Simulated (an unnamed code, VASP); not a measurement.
## One calculation of WS2, two programs

File INCAR:

```
SYSTEM = WS2
PREC     = Accurate       ! precision mode
ENCUT    = 520            ! plane-wave cutoff, eV
EDIFF    = 1E-7           ! SCF threshold, eV
ISMEAR   = 0              ! smearing method
SIGMA    = 0.05           ! smearing width, eV
LREAL    = .FALSE.        ! projectors in reciprocal space
LASPH    = .TRUE.         ! aspherical terms in the spheres
NELM     = 80             ! most SCF steps
ALGO     = Normal         ! electronic algorithm
ISIF     = 2              ! what is computed and relaxed
LWAVE    = .FALSE.        ! write WAVECAR
LCHARG   = .FALSE.        ! write CHGCAR
GGA      = PS             ! functional
NBANDS   = 20             ! bands
```

KPOINTS

```
regular mesh
0
G
  12 12 12
  0 0 0
```

File POSCAR:

```
WS2
1.0
    1.5158403689      0.8751708450      6.1633300000
   -1.5158403689      0.8751708450      6.1633300000
    0.0000000000     -1.7503416901      6.1633300000
W S
1 2
Direct
    0.0000000000      0.0000000000      0.0000000000
    0.7503000000      0.7503000000      0.7503000000
    0.5810000000      0.5810000000      0.5810000000
```

Input for the unnamed code:

```yaml
crystal:
  lattice:
    - [1.5158403689, 0.875170845, 6.16333]
    - [-1.5158403689, 0.875170845, 6.16333]
    - [0.0, -1.7503416901, 6.16333]
  atoms:
    - { symbol: W, position: [0.0, 0.0, 0.0] }
    - { symbol: S, position: [0.7503, 0.7503, 0.7503] }
    - { symbol: S, position: [0.581, 0.581, 0.581] }
basis:
  ecutwfc: 420
kpoints:
  mp_grid: { grid: [12, 12, 12] }
hamiltonian:
  xc: pbesol
scf:
  occupations: { method: gaussian, width: 0.05 }
output:
  forces: true
  stress: true
  eigenvalues: true
```

Change from the starting cell: strain -0.040 along x and y, +0.000 along z, atoms carried along.

Alike in both runs: task single point; functional PBEsol; k mesh 12 × 12 × 12; occupations gaussian, width 0.05 eV; no spin polarisation.

```csv
,VASP,unnamed code
version,VASP 6.6.1,unnamed code
potentials or method,"VASP PAW PBE potentials, release 64 (W_sv, S)","scalar-relativistic, plane waves, PAW"
plane-wave cutoff (eV),520,420
valence electrons in the cell,26,26
```

|  | VASP | unnamed code | unnamed code less VASP |
| --- | --- | --- | --- |
| gap on the k mesh at the Fermi level (eV) | 1.07 | 1.05 | -0.019 |
| least direct gap on the mesh (eV) | 2.42 | 2.41 | -0.006 |
| pressure (GPa) | 15.4 | 15.2 | -0.19 |
| traceless stress, the component that is largest in VASP (GPa) | -3.94 | -3.94 | -0.004 |
| rms of the force components (eV/Å) | 0.557 | 0.547 | -0.0102 |

VASP's potentials were made for PBE, not for PBEsol. Atom by atom the forces differ by 0.012 eV/Å (rms over components).

Spin-orbit coupling is off throughout.

Run times:

|  | unnamed code | VASP |
| --- | --- | --- |
| wall time | 30 s | not given |
| run on | 1 thread | 1 core |
| processor | Intel Xeon at 2.5 GHz (Skylake/Cascade Lake) | Intel Xeon 6975P-C (Granite Rapids) |
| launch command | `dft run input.yaml --threads 1 --pin off --max-ram 2560MiB --backend cpu --events-out ev --progress --plain --runs-dir out` | `mpirun -np 1 vasp_std > vasp.out` |

Each time is that of a single run on a host shared with other jobs, which can slow it. A time includes anything else that the run computed. The unnamed code was a development build. These times show the scale of the cost.
